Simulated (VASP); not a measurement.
Here is a VASP 6.6.1 calculation.

Contents of INCAR:

```
ALGO = Normal
DIPOL = 0.5 0.5 0.333
EDIFF = 1E-6
ENCUT = 400
GGA = CA
GGA_COMPAT = False
IDIPOL = 3
ISIF = 2
ISMEAR = 0
LASPH = True
LCHARG = False
LDIPOL = True
LREAL = False
LWAVE = False
NBANDS = 16
NELM = 120
NELMDL = -8
PREC = Accurate
SIGMA = 0.01
```

File KPOINTS:

```
k-points
0
Gamma
  6 6 1
```

POSCAR

```
InAs
1.0
    4.3155702627      0.0000000000      0.0000000000
   -2.1577851313      3.7373934793      0.0000000000
    0.0000000000      0.0000000000     24.6000000000
In As
1 1
Direct
    0.3333333333      0.6666666667      0.3210444622
    0.6666666667      0.3333333333      0.3456222045
```

Potentials or basis: VASP PAW LDA potentials, release 64 (In_d, As).

Command:

```console
$ cat potpaw_LDA.64/In_d/POTCAR potpaw_LDA.64/As/POTCAR > POTCAR
$ mpirun -np 1 vasp_std > vasp.out
```

Estimate the band gap on the k mesh.

0.64 eV (least direct gap 0.70 eV).

What does it give for the largest force?

0.035 eV/Å.

Forces in eV/Å, atoms in the order of the input:
```
In   0.000  0.000  0.035
As   0.000  0.000 -0.035
```

Caveat: semilocal functionals underestimate gaps, and a narrow one can read as zero; spin-orbit coupling is left out, which moves the levels of the heavy elements.

Timing: the LDA single point behind this (2 atoms in its input) took 51 s (wall time) on one MPI rank of Intel Xeon 8481C. The host was shared with other jobs.
